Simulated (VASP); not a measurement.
# Mn (Pm-3m) in VASP: single point with PBE

Aim: the single point of Mn with PBE.

Everything below comes from runs of VASP 6.6.1. Logs are shortened: lines on timing, memory, paths and dates and some standing lists are left out, and cuts for length are marked.

**1. The cell of the first run**

The structure is cubic, space group Pm-3m (No. 221). Conventional cell: a = 2.285 Å, b = 2.285 Å, c = 2.285 Å, α = 90.00°, β = 90.00°, γ = 90.00°. Within 3.0 Å of Mn (site symmetry m-3m) lie 6 Mn at 2.29 Å.

**2. Single point, PBE**

INCAR

```
SYSTEM = Mn
  ALGO = Normal
  EDIFF = 1E-7
  ENCUT = 520
  GGA = PE
  ISIF = 2
  ISMEAR = -1
  LASPH = .TRUE.
  LCHARG = .TRUE.
  LELF = .TRUE.
  LREAL = .FALSE.
  LVHAR = .TRUE.
  LWAVE = .FALSE.
  NBANDS = 12
  NELM = 60
  PREC = Accurate
  SIGMA = 0.13605693000000002
```

KPOINTS

```
k-points
0
G
  14 14 14
  0 0 0
```

POSCAR

```
Mn
1.0
    2.2854149534      0.0000000000      0.0000000000
    0.0000000000      2.2854149534      0.0000000000
    0.0000000000      0.0000000000      2.2854149534
Mn
1
Direct
    0.0000000000      0.0000000000      0.0000000000
```

Potentials or basis: VASP PAW PBE potentials, release 64 (Mn_pv).

Command:

```
cat potpaw_PBE.64/Mn_pv/POTCAR > POTCAR
mpirun -np 1 vasp_std > vasp.out
```

OUTCAR:

```text
SYSTEM = Mn
   EDIFF = 1E-7
   ENCUT = 520
   GGA = PE
   ISIF = 2
   ISMEAR = -1
   LASPH = .TRUE.
   LREAL = .FALSE.
   NELM = 60
   PREC = Accurate

 ion  position               nearest neighbor table
   1  0.000  0.000  0.000-

  LATTYP: Found a simple cubic cell.
 ALAT       =     2.2854149534

  Lattice vectors:

 A1 = (   2.2854149534,   0.0000000000,   0.0000000000)
 A2 = (   0.0000000000,   2.2854149534,   0.0000000000)
 A3 = (   0.0000000000,   0.0000000000,   2.2854149534)

Analysis of symmetry for initial positions (statically):
=====================================================================
 Subroutine PRICEL returns:
 Original cell was already a primitive cell.

 Routine SETGRP: Setting up the symmetry group for a
 simple cubic supercell.

 Subroutine GETGRP returns: Found 48 space group operations
 (whereof 48 operations were pure point group operations)
 out of a pool of 48 trial point group operations.

The static configuration has the point symmetry O_h .

Analysis of symmetry for dynamics (positions and initial velocities):
=====================================================================
 Subroutine PRICEL returns:
 Original cell was already a primitive cell.

 Routine SETGRP: Setting up the symmetry group for a
 simple cubic supercell.

 Subroutine GETGRP returns: Found 48 space group operations
 (whereof 48 operations were pure point group operations)
 out of a pool of 48 trial point group operations.

The dynamic configuration has the point symmetry O_h .

 Subroutine INISYM returns: Found 48 space group operations
 (whereof 48 operations are pure point group operations),
 and found     1 'primitive' translations

----------------------------------------------------------------------------------------

                                     Primitive cell

  volume of cell :      11.9370

  direct lattice vectors                    reciprocal lattice vectors
     2.285414953  0.000000000  0.000000000     0.437557302  0.000000000  0.000000000
     0.000000000  2.285414953  0.000000000     0.000000000  0.437557302  0.000000000
     0.000000000  0.000000000  2.285414953     0.000000000  0.000000000  0.437557302

  length of vectors
     2.285414953  2.285414953  2.285414953     0.437557302  0.437557302  0.437557302

  position of ions in fractional coordinates (direct lattice)
     0.000000000  0.000000000  0.000000000

  ion indices of the primitive-cell ions
   primitive index   ion index
                 1           1
[... 73 lines left out ...]
   LREAL  =      F    real-space projection
   EDIFFG = 0.1E-05   stopping-criterion for IOM
   NSW    =      0    number of steps for IOM
   IBRION =     -1    ionic relax: 0-MD 1-quasi-New 2-CG
   NFREE  =      0    steps in history (QN), initial steepest desc. (CG)
   ISIF   =      2    stress and relaxation
   ISYM   =      2    0-nonsym 1-usesym 2-fastsym
   POTIM  = 0.5000    time-step for ionic-motion
   TEBEG  =    0.0;   TEEND  =   0.0 temperature during run
   PSTRESS=    0.0 pullay stress
   NELECT =      13.0000    total number of electrons
   NUPDOWN=      -1.0000    fix difference up-down
   EMIN   =  10.00;   EMAX   =-10.00  energy-range for DOS
   EFERMI =   0.00;   METHOD = LEGACY
   ISMEAR =    -1;   SIGMA  =   0.14  broadening in eV -4-tet -1-fermi 0-gaus
   EFERMI_NEDOS =   21; number of points for ismear=-14 and -15
   IALGO  =     38    algorithm
   IMIX   =      4    mixing-type and parameters
     AMIX     =   0.40;   BMIX     =  1.00
     AMIX_MAG =   1.60;   BMIX_MAG =  1.00
  volume/ion in A,a.u.               =      11.94        80.55
  Fermi-wavevector in a.u.,A,eV,Ry     =   1.684318  3.182900 38.598759  2.836929
  Thomas-Fermi vector in A             =   2.767362
   LORBIT       =      0    0 simple, 1 ext, 2 COOP (PROOUT), +10 PAW based schemes
   GGA     = PE    functional components
   LHFCALC =     F    Hartree Fock is set to
   AEXX    =    0.0000 exact exchange contribution
   IVDW    =     0    specifies the selected vdW correction
   LEPSILON=     F    determine dielectric tensor
   LRPA    =     F    only Hartree local field effects (RPA)
 non-spin polarized calculation
  energy-cutoff  :      520.00
  volume of cell :       11.94
 maximum number of plane-waves:       341
 NGX is ok and might be reduce to    18
   NGX =  9   NGY =  9   NGZ =  9

 number of electron      13.0000021 magnetization

 Free energy of the ion-electron system (eV)
  ---------------------------------------------------
  ext. energy  EPLUGINS =         0.00000000
  ---------------------------------------------------
  free energy    TOTEN  =        -8.11475916 eV

  energy without entropy =       -8.00641696  energy(sigma->0) =       -8.06058806

 E-fermi :   9.4226     XC(G=0): -13.2703

 val. band max:        9.4215542567   @ k =   0.2857   0.1429   0.1429
 cond. band min:       9.4242457669   @ k =   0.5000   0.4286   0.0714
 fundamental gap:      0.0026915102
 Fermi energy:         9.4226093624

 k-point     1 :       0.0000    0.0000    0.0000
  band No.  band energies     occupation
      1     -38.2929      2.00000
      2     -38.2929      2.00000
      3     -38.2929      2.00000
      4       1.4432      2.00000
      5       5.7722      2.00000
      6       5.7722      2.00000
      7      11.0756      0.00001
      8      11.0756      0.00001
      9      11.0756      0.00001
     10      29.7574      0.00000
     11      29.7574      0.00000
     12      29.7574      0.00000
[... 331 lines left out ...]
 k-point    24 :       0.3571    0.2143    0.0000
  band No.  band energies     occupation
      1     -38.9540      2.00000
      2     -38.5581      2.00000
      3     -38.2028      2.00000
      4       5.3718      2.00000
      5       6.7000      2.00000
      6       8.0270      1.99993
      7       9.7069      0.22023
      8      10.3409      0.00234
      9      10.5382      0.00055
     10      18.7414      0.00000
     11      26.3319      0.00000
     12      33.4961      0.00000

 [... further k-points ...]
[... 5 lines left out ...]
  --------------------------------------------------------------------------------------
  -------------------------------------------------------------------------------------
  Total        0.0304233      0.0304233      0.0304233      0.0000000      0.0000000      0.0000000
  in kB        4.0834011      4.0834011      4.0834011      0.0000000      0.0000000      0.0000000
  external PRESSURE =       4.0834011 kB  Pullay stress =       0.0000000 kB

 VOLUME and BASIS-vectors are now :
 -----------------------------------------------------------------------------
  energy-cutoff  :      520.00
  volume of cell :       11.94
      direct lattice vectors                 reciprocal lattice vectors
     2.285414953  0.000000000  0.000000000     0.437557302  0.000000000  0.000000000
     0.000000000  2.285414953  0.000000000     0.000000000  0.437557302  0.000000000
     0.000000000  0.000000000  2.285414953     0.000000000  0.000000000  0.437557302

 POSITION                                       TOTAL-FORCE (eV/Angst)
 -----------------------------------------------------------------------------------
      0.00000      0.00000      0.00000         0.000000      0.000000      0.000000
 -----------------------------------------------------------------------------------
    total drift:                                0.000000      0.000000     -0.000000

  FREE ENERGIE OF THE ION-ELECTRON SYSTEM (eV)
  ---------------------------------------------------
  free  energy   TOTEN  =        -8.1147591575 eV

  energy  without entropy=       -8.0064169587  energy(sigma->0) =       -8.06058806
```

It took 28 s on 1 thread of AMD EPYC 7R43 (Zen 3), shared host; peak memory 0.09 GiB.

Results:

- Free energy: -8.1148 eV
- Pressure: 0.4 GPa

Levels at points of the mesh, in eV from the Fermi level:
```csv
k point,band 2,band 3,band 4,band 5,band 6,band 7,band 8,band 9,band 10,band 11
"(0.00, 0.00, 0.00)",-47.72,-47.72,-7.98,-3.65,-3.65,1.65,1.65,1.65,20.33,20.33
"(0.50, 0.00, 0.00)",-47.64,-47.64,-3.61,-2.93,-1.04,-0.15,-0.15,1.81,6.60,22.42
"(0.50, 0.50, 0.00)",-48.46,-47.57,-4.89,-2.25,0.23,0.23,2.86,6.05,6.05,12.70
"(0.50, 0.50, 0.50)",-48.35,-48.35,-3.36,-3.36,-3.36,2.96,2.96,11.96,14.06,14.06
```

Caveat: the run has no spin polarisation. Spin polarisation is off, so any magnetic state and its effect on volume and gap are missing.
